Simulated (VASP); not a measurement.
# Zr (Fd-3m) in VASP: notebook

The runs below take Zr through relaxation of cell and atoms, with PBE.

All numbers are computed with VASP 6.6.1; they aren't measurements. Logs are shortened: lines on timing, memory, paths and dates and some standing lists are left out, and cuts for length are marked.

## (1) The cell of the first run

It takes space group Fd-3m (No. 227, cubic). Conventional cell: a = 6.108 Å, b = 6.108 Å, c = 6.108 Å, α = 90.00°, β = 90.00°, γ = 90.00°. Zr (site symmetry -43m) has 4 Zr at 2.64 Å within 3.5 Å.

This isn't the form of Zr at room conditions, which is hcp.

## (2) Relaxation of cell and atoms, PBE, target pressure 1.8 GPa, at which the enthalpy is minimised

INCAR reads:

```
SYSTEM = Zr
ALGO = Normal
EDIFF = 1E-7
EDIFFG = -0.005
ENCUT = 600
GGA = PE
IBRION = 2
ISIF = 3
ISMEAR = -1
LASPH = .TRUE.
LCHARG = .FALSE.
LREAL = .FALSE.
LWAVE = .FALSE.
NELM = 60
NSW = 60
PREC = Accurate
PSTRESS = 18.0
SIGMA = 0.05
```

KPOINTS reads:

```
k-points
0
G
  11 11 11
  0 0 0
```

POSCAR reads:

```
Zr
1.0
    0.0000000000      3.0541243367      3.0541243367
    3.0541243367      0.0000000000      3.0541243367
    3.0541243367      3.0541243367      0.0000000000
Zr
2
Direct
   -0.1250000000     -0.1250000000     -0.1250000000
    0.1250000000      0.1250000000      0.1250000000
```

Potentials or basis: VASP PAW PBE potentials, release 64 (Zr_sv).

Run with:

```
$ cat potpaw_PBE.64/Zr_sv/POTCAR > POTCAR
$ mpirun -np 1 vasp_std > vasp.out
```

OUTCAR:

```text
SYSTEM = Zr
   EDIFF = 1E-7
   EDIFFG = -0.005
   ENCUT = 600
   GGA = PE
   IBRION = 2
   ISIF = 3
   ISMEAR = -1
   LASPH = .TRUE.
   LREAL = .FALSE.
   NELM = 60
   NSW = 60
   PREC = Accurate
   PSTRESS = 18.0

 ion  position               nearest neighbor table
   1  0.875  0.875  0.875-   2 2.64   2 2.64   2 2.64   2 2.64
   2  0.125  0.125  0.125-   1 2.64   1 2.64   1 2.64   1 2.64

  LATTYP: Found a face centered cubic cell.
 ALAT       =     6.1082486734

  Lattice vectors:

 A1 = (   0.0000000000,   3.0541243367,   3.0541243367)
 A2 = (   3.0541243367,   0.0000000000,   3.0541243367)
 A3 = (   3.0541243367,   3.0541243367,   0.0000000000)

Analysis of symmetry for initial positions (statically):
=====================================================================
 Subroutine PRICEL returns:
 Original cell was already a primitive cell.

 Routine SETGRP: Setting up the symmetry group for a
 face centered cubic supercell.

 Subroutine GETGRP returns: Found 48 space group operations
 (whereof 12 operations were pure point group operations)
 out of a pool of 48 trial point group operations.

The static configuration has the point symmetry D_3d.
 The point group associated with its full space group is O_h .

Analysis of symmetry for dynamics (positions and initial velocities):
=====================================================================
 Subroutine PRICEL returns:
 Original cell was already a primitive cell.

 Routine SETGRP: Setting up the symmetry group for a
 face centered cubic supercell.

 Subroutine GETGRP returns: Found 48 space group operations
 (whereof 12 operations were pure point group operations)
 out of a pool of 48 trial point group operations.

The dynamic configuration has the point symmetry D_3d.
 The point group associated with its full space group is O_h .

 Subroutine INISYM returns: Found 48 space group operations
 (whereof 12 operations are pure point group operations),
 and found     1 'primitive' translations

----------------------------------------------------------------------------------------

                                     Primitive cell

  volume of cell :      56.9758

  direct lattice vectors                    reciprocal lattice vectors
     0.000000000  3.054124337  3.054124337    -0.163713047  0.163713047  0.163713047
     3.054124337  0.000000000  3.054124337     0.163713047 -0.163713047  0.163713047
     3.054124337  3.054124337  0.000000000     0.163713047  0.163713047 -0.163713047

  length of vectors
     4.319184058  4.319184058  4.319184058     0.283559315  0.283559315  0.283559315

  position of ions in fractional coordinates (direct lattice)
     0.875000000  0.875000000  0.875000000
     0.125000000  0.125000000  0.125000000

  ion indices of the primitive-cell ions
   primitive index   ion index
                 1           1
                 2           2

----------------------------------------------------------------------------------------

 KPOINTS: k-points

Automatic generation of k-mesh.
 Grid dimensions read from file:
 generate k-points for:   11   11   11

 Generating k-lattice:

  Cartesian coordinates                     Fractional coordinates (reciprocal lattice)
    -0.014883004  0.014883004  0.014883004     0.090909091  0.000000000  0.000000000
     0.014883004 -0.014883004  0.014883004     0.000000000  0.090909091  0.000000000
     0.014883004  0.014883004 -0.014883004     0.000000000  0.000000000  0.090909091

  Length of vectors
     0.025778120  0.025778120  0.025778120

  Shift w.r.t. Gamma in fractional coordinates (k-lattice)
     0.000000000  0.000000000  0.000000000

 Subroutine IBZKPT returns following result:
 ===========================================

 Found     56 irreducible k-points:

 Following reciprocal coordinates:
            Coordinates               Weight
  0.000000  0.000000  0.000000      1.000000
  0.090909  0.000000  0.000000      8.000000
  0.181818  0.000000  0.000000      8.000000
  0.272727  0.000000  0.000000      8.000000
  0.363636  0.000000  0.000000      8.000000
  0.454545  0.000000  0.000000      8.000000
[... 16 lines left out ...]
 -0.272727  0.181818  0.000000     24.000000
 -0.181818  0.181818  0.000000     12.000000
 [... further k-points ...]
   k-points           NKPTS =     56   k-points in BZ     NKDIM =     56   number of bands    NBANDS=     16
   number of dos      NEDOS =    301   number of ions     NIONS =      2
   total plane-waves  NPLWV =  46656
   dimension x,y,z NGX =    36 NGY =   36 NGZ =   36
   dimension x,y,z NGXF=    72 NGYF=   72 NGZF=   72
   ions per type =               2
   NGX,Y,Z   is equivalent  to a cutoff of  13.86, 13.86, 13.86 a.u.
   NGXF,Y,Z  is equivalent  to a cutoff of  27.71, 27.71, 27.71 a.u.
 SYSTEM =  Zr
   PREC   = accura    normal or accurate (medium, high low for compatibility)
   ISTART =      0    job   : 0-new  1-cont  2-samecut
   ICHARG =      2    charge: 1-file 2-atom 10-const
   ISPIN  =      1    spin polarized calculation?
   LNONCOLLINEAR =      F non collinear calculations
   LSORBIT =      F    spin-orbit coupling
   LASPH  =      T    aspherical Exc in radial PAW
   ENCUT  =  600.0 eV  44.10 Ry    6.64 a.u.   8.63  8.63  8.63*2*pi/ulx,y,z
   NELM   =     60;   NELMIN=  2; NELMDL= -5     # of ELM steps
   EDIFF  = 0.1E-06   stopping-criterion for ELM
   LREAL  =      F    real-space projection
   EDIFFG = -.5E-02   stopping-criterion for IOM
   NSW    =     60    number of steps for IOM
   IBRION =      2    ionic relax: 0-MD 1-quasi-New 2-CG
   NFREE  =      1    steps in history (QN), initial steepest desc. (CG)
   ISIF   =      3    stress and relaxation
   ISYM   =      2    0-nonsym 1-usesym 2-fastsym
   POTIM  = 0.5000    time-step for ionic-motion
   TEBEG  =    0.0;   TEEND  =   0.0 temperature during run
   PSTRESS=   18.0 pullay stress
   NELECT =      24.0000    total number of electrons
   NUPDOWN=      -1.0000    fix difference up-down
   EMIN   =  10.00;   EMAX   =-10.00  energy-range for DOS
   EFERMI =   0.00;   METHOD = LEGACY
   ISMEAR =    -1;   SIGMA  =   0.05  broadening in eV -4-tet -1-fermi 0-gaus
   EFERMI_NEDOS =   21; number of points for ismear=-14 and -15
   IALGO  =     38    algorithm
   IMIX   =      4    mixing-type and parameters
     AMIX     =   0.40;   BMIX     =  1.00
     AMIX_MAG =   1.60;   BMIX_MAG =  1.00
  volume/ion in A,a.u.               =      28.49       192.25
  Fermi-wavevector in a.u.,A,eV,Ry     =   1.227200  2.319071 20.490630  1.506019
  Thomas-Fermi vector in A             =   2.362172
   LORBIT       =      0    0 simple, 1 ext, 2 COOP (PROOUT), +10 PAW based schemes
   GGA     = PE    functional components
   LHFCALC =     F    Hartree Fock is set to
   AEXX    =    0.0000 exact exchange contribution
   IVDW    =     0    specifies the selected vdW correction
   LEPSILON=     F    determine dielectric tensor
   LRPA    =     F    only Hartree local field effects (RPA)
 conjugate gradient relaxation of ions
 non-spin polarized calculation
  energy-cutoff  :      600.00
  volume of cell :       56.98
 maximum number of plane-waves:      1917
   NGX = 17   NGY = 17   NGZ = 17

--------------------------------------- Ionic step        1  -------------------------------------------

 number of electron      24.0000000 magnetization

 Free energy of the ion-electron system (eV)
  ---------------------------------------------------
  ext. energy  EPLUGINS =         0.00000000
  ---------------------------------------------------
  free energy    TOTEN  =       -12.19787922 eV

  energy without entropy =      -12.15640072  energy(sigma->0) =      -12.17713997

------------------------ aborting loop because EDIFF is reached ----------------------------------------

  FORCE on cell =-STRESS in cart. coord.  units (eV):
  Direction    XX          YY          ZZ          XY          YZ          ZX
  --------------------------------------------------------------------------------------
  -------------------------------------------------------------------------------------
  Total        1.2365957      1.2365957      1.2365957     -0.0000000      0.0000000     -0.0000000
  in kB       34.7734805     34.7734805     34.7734805     -0.0000000      0.0000000     -0.0000000
  external PRESSURE =      16.7734805 kB  Pullay stress =      18.0000000 kB

 VOLUME and BASIS-vectors are now :
 -----------------------------------------------------------------------------
  energy-cutoff  :      600.00
  volume of cell :       56.98
      direct lattice vectors                 reciprocal lattice vectors
     0.000000000  3.054124337  3.054124337    -0.163713047  0.163713047  0.163713047
     3.054124337  0.000000000  3.054124337     0.163713047 -0.163713047  0.163713047
     3.054124337  3.054124337  0.000000000     0.163713047  0.163713047 -0.163713047
[... 46 lines left out ...]
  FREE ENERGIE OF THE ION-ELECTRON SYSTEM (eV)
  ---------------------------------------------------
  free  energy   TOTEN  =       -12.2372524809 eV

  energy  without entropy=      -12.1956842442  energy(sigma->0) =      -12.21646836

  enthalpy is  TOTEN    =       -11.5691170272 eV   P V=        0.6681354537

--------------------------------------- Ionic step        3  -------------------------------------------

 number of electron      24.0000000 magnetization

 Free energy of the ion-electron system (eV)
  ---------------------------------------------------
  ext. energy  EPLUGINS =         0.00000000
  ---------------------------------------------------
  free energy    TOTEN  =       -12.23457418 eV

  energy without entropy =      -12.19299902  energy(sigma->0) =      -12.21378660

 E-fermi :   5.9688     XC(G=0):  -9.7123

 val. band max:        5.9605360420   @ k =  -0.4545   0.4545   0.0000
 cond. band min:       5.9713725463   @ k =   0.0000   0.0000   0.0000
 fundamental gap:      0.0108365043
 Fermi energy:         5.9687926820

 k-point     1 :       0.0000    0.0000    0.0000
  band No.  band energies     occupation
      1     -42.9408      2.00000
      2     -42.2867      2.00000
      3     -21.3071      2.00000
      4     -21.3071      2.00000
      5     -21.3071      2.00000
      6     -20.2179      2.00000
[... 8 lines left out ...]
     15       8.1642      0.00000
     16       8.1642      0.00000
[... 419 lines left out ...]
 k-point    24 :      -0.1818    0.1818    0.0000
  band No.  band energies     occupation
      1     -42.8484      2.00000
      2     -42.3857      2.00000
      3     -21.4705      2.00000
      4     -21.3835      2.00000
      5     -21.2305      2.00000
      6     -20.2917      2.00000
[... 8 lines left out ...]
     15       7.1531      0.00000
     16       7.7855      0.00000

 [... further k-points ...]

------------------------ aborting loop because EDIFF is reached ----------------------------------------

  FORCE on cell =-STRESS in cart. coord.  units (eV):
  Direction    XX          YY          ZZ          XY          YZ          ZX
  --------------------------------------------------------------------------------------
  -------------------------------------------------------------------------------------
  Total        0.6660817      0.6660817      0.6660817      0.0000000     -0.0000000     -0.0000000
  in kB       18.0203780     18.0203780     18.0203780      0.0000000     -0.0000000     -0.0000000
  external PRESSURE =       0.0203780 kB  Pullay stress =      18.0000000 kB

 VOLUME and BASIS-vectors are now :
 -----------------------------------------------------------------------------
  energy-cutoff  :      600.00
  volume of cell :       59.22
      direct lattice vectors                 reciprocal lattice vectors
    -0.000000000  3.093722832  3.093722832    -0.161617581  0.161617581  0.161617581
     3.093722832  0.000000000  3.093722832     0.161617581 -0.161617581  0.161617581
     3.093722832  3.093722832  0.000000000     0.161617581  0.161617581 -0.161617581

 POSITION                                       TOTAL-FORCE (eV/Angst)
 -----------------------------------------------------------------------------------
      5.41401      5.41401      5.41401         0.000000      0.000000      0.000000
      0.77343      0.77343      0.77343        -0.000000     -0.000000     -0.000000
 -----------------------------------------------------------------------------------
    total drift:                                0.000000      0.000000      0.000000

  FREE ENERGIE OF THE ION-ELECTRON SYSTEM (eV)
  ---------------------------------------------------
  free  energy   TOTEN  =       -12.2345741816 eV

  energy  without entropy=      -12.1929990170  energy(sigma->0) =      -12.21378660

  enthalpy is  TOTEN    =       -11.5692456836 eV   P V=        0.6653284980

 reached required accuracy - stopping structural energy minimisation
```

It took 2.9 min on 1 thread of Oxide Virtual Turin-like, shared host; peak memory 0.21 GiB.

Results:

| Item | Value |
| --- | --- |
| Free energy | -12.2346 eV |
| Relaxed volume | 29.61 Å³/atom |
| Relaxed cell | a = 4.375 Å, b = 4.375 Å, c = 4.375 Å, α = 60.00°, β = 60.00°, γ = 60.00° |
| Space group after relaxing (to 0.1 Å) | Fd-3m (No. 227) |
| Energy change on relaxing (the run minimises the enthalpy) | -18.3 meV/atom |
| Ionic steps | 3 |
| Pressure after relaxing | 1.8 GPa |
| Band gap on the k mesh | zero (bands 12 and 13 overlap by 0.21 eV) |

The path:
```
step  energy change (eV)  largest force (eV/Å)  pressure (GPa)  volume (Å³)
   1              0.0000                0.0000            3.48        56.98
   2             -0.0394                0.0000            1.63        59.47
   3             -0.0367                0.0000            1.80        59.22
```

Final structure:
```
Zr
1.0
     0.00000    3.09372    3.09372
     3.09372    0.00000    3.09372
     3.09372    3.09372    0.00000
Zr
2
Cartesian
  5.4140 5.4140 5.4140
  0.7734 0.7734 0.7734
```

Caveat: the cell is relaxed towards a set pressure, so the run minimises the enthalpy, not the energy.

## (3) Relaxation of cell and atoms, PBE, target pressure 1.8 GPa, at which the enthalpy is minimised

This run uses another cell than the first one, of 29.53 Å³/atom.

INCAR reads:

```
SYSTEM = Zr
ALGO = Normal ; EDIFF = 1E-6
EDIFFG = -0.005 ; ENCUT = 600
GGA = PE ; IBRION = 2
ISIF = 3 ; ISMEAR = -1
LASPH = .TRUE. ; LCHARG = .FALSE.
LREAL = .FALSE. ; LWAVE = .FALSE.
NELM = 60 ; NSW = 32
PREC = Accurate ; PSTRESS = 18.0
SIGMA = 0.05
```

KPOINTS is that of step 2.

POSCAR reads:

```
Zr
1.0
    0.0000000000      3.0908578350      3.0908578350
    3.0908578350      0.0000000000      3.0908578350
    3.0908578350      3.0908578350      0.0000000000
Zr
2
Direct
   -0.1250000000     -0.1250000000     -0.1250000000
    0.1250000000      0.1250000000      0.1250000000
```

Potentials or basis: VASP PAW PBE potentials, release 64 (Zr_sv).

Run with:

```
$ cat potpaw_PBE.64/Zr_sv/POTCAR > POTCAR
$ mpirun -np 1 vasp_std > vasp.out
```

Run time: 2 min. Hardware: 1 thread of Oxide Virtual Turin-like, shared host; peak memory 0.2 GiB.

Results (log left out):

```
Free energy                                                : -12.2357 eV
Relaxed volume                                             : 29.63 Å³/atom
Relaxed cell                                               : a = 4.376 Å, b = 4.376 Å, c = 4.376 Å, α = 60.00°, β = 60.00°, γ = 60.00°
Space group after relaxing (to 0.1 Å)                      : Fd-3m (No. 227)
Energy change on relaxing (the run minimises the enthalpy) : -1.2 meV/atom
Ionic steps                                                : 2
Pressure after relaxing                                    : 1.8 GPa
Band gap on the k mesh                                     : zero (bands 12 and 13 overlap by 0.20 eV)
```

Step by step:
```
step  energy change (eV)  largest force (eV/Å)  pressure (GPa)  volume (Å³)
   1              0.0000                0.0000            1.93        59.06
   2             -0.0023                0.0000            1.78        59.26
```

Final structure:
```
CELL_PARAMETERS angstrom
0.00000 3.09436 3.09436
3.09436 0.00000 3.09436
3.09436 3.09436 0.00000
ATOMIC_POSITIONS crystal
Zr 0.87500 0.87500 0.87500
Zr 0.12500 0.12500 0.12500
```

Levels at points of the mesh, in eV from the Fermi level:
| k point | band 8 | band 9 | band 10 | band 11 | band 12 | band 13 | band 14 | band 15 | band 16 |
| --- | --- | --- | --- | --- | --- | --- | --- | --- | --- |
| (0.00, 0.00, 0.00) | -26.19 | -4.13 | -0.91 | -0.91 | 0.00 | 0.00 | 0.00 | 2.19 | 2.19 |

Caveat: the cell is relaxed towards a set pressure, so the run minimises the enthalpy, not the energy.
